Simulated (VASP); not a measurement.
**AlP: single point with LDA**

System: AlP, a slab with vacuum.

```
CELL_PARAMETERS angstrom
3.65100 0.00000 0.00000
-1.82550 3.16186 0.00000
0.00000 0.00000 28.00000
ATOMIC_POSITIONS crystal
Al 0.33333 0.66667 0.51786
P 0.66667 0.33333 0.48214
```

```yaml
Program: VASP 6.6.1
Task: single point
Functional: LDA
Potentials_or_basis: VASP PAW LDA potentials, release 64 (Al, P)
Cutoff: 400 eV
k_mesh: 9 × 9 × 1
Occupations: gaussian, width 0.02 eV
Spin: no spin polarisation
```

```yaml
Largest_force: 2.130 eV/Å
Band_gap_on_the_k_mesh: 0.33 eV
```

Forces in eV/Å, atoms in the order of the input:
```
Al   0.000  0.000 -2.130
P    0.000  0.000  2.130
```

Levels at points of the mesh, in eV from the valence-band top:
```
           k point  band 1  band 2  band 3  band 4  band 5  band 6  band 7  band 8  band 9
(0.00, 0.00, 0.00)  -11.24   -4.09    0.00    0.00    0.33    2.93    3.40    4.20    4.55
```

Wall time 47 s on 1 thread of Intel(R) Xeon(R) Processor (Emerald Rapids) (shared host), peak memory 0.24 GiB.

Caveat: semilocal functionals underestimate gaps, and a narrow one can read as zero.
